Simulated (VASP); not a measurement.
A run of VASP 6.6.1 is set up as follows.

The input INCAR:

```
SYSTEM = Mn3Si
ALGO     = Normal         ! electronic algorithm
EDIFF    = 1E-6           ! SCF threshold, eV
ENCUT    = 500            ! plane-wave cutoff, eV
GGA      = CA             ! functional
GGA_COMPAT= .FALSE.      
ISIF     = 2              ! what is computed and relaxed
ISMEAR   = 0              ! smearing method
ISPIN    = 2              ! spin polarisation
LASPH    = .TRUE.         ! aspherical terms in the spheres
LCHARG   = .FALSE.        ! write CHGCAR
LMAXMIX  = 4              ! l up to which the mixer works
LORBIT   = 11             ! projections on sites
LREAL    = .FALSE.        ! projectors in reciprocal space
LWAVE    = .FALSE.        ! write WAVECAR
MAGMOM   = 3 1 1 0        ! initial moments
NBANDS   = 34             ! bands
NELM     = 200            ! most SCF steps
PREC     = Accurate       ! precision mode
SIGMA    = 0.05           ! smearing width, eV
```

KPOINTS

```
k-points
0
G
  16 16 16
  0 0 0
```

POSCAR

```
Mn3Si
1.0
    0.0000000000      2.8610000000      2.8610000000
    2.8610000000      0.0000000000      2.8610000000
    2.8610000000      2.8610000000      0.0000000000
Mn Si
3 1
Direct
    0.5000000000      0.5000000000      0.5000000000
    0.2500000000      0.2500000000      0.2500000000
    0.7500000000      0.7500000000      0.7500000000
    0.0000000000      0.0000000000      0.0000000000
```

Potentials or basis: VASP PAW LDA potentials, release 64 (Mn_pv, Si).

Command:

```console
$ cat potpaw_LDA.64/Mn_pv/POTCAR potpaw_LDA.64/Si/POTCAR > POTCAR
$ mpirun -np 1 vasp_std > vasp.out
```

Task: Predict the pressure.

Result: -23.9 GPa.

Task: Estimate the net moment.

Result: 1.06 μB per cell.

Caveat: the cell stands under tension.

Cost: the LDA single point behind this (4 atoms in its input) took 16 min on one MPI rank of Intel Xeon 8259CL. The host was shared, so the time is rough.
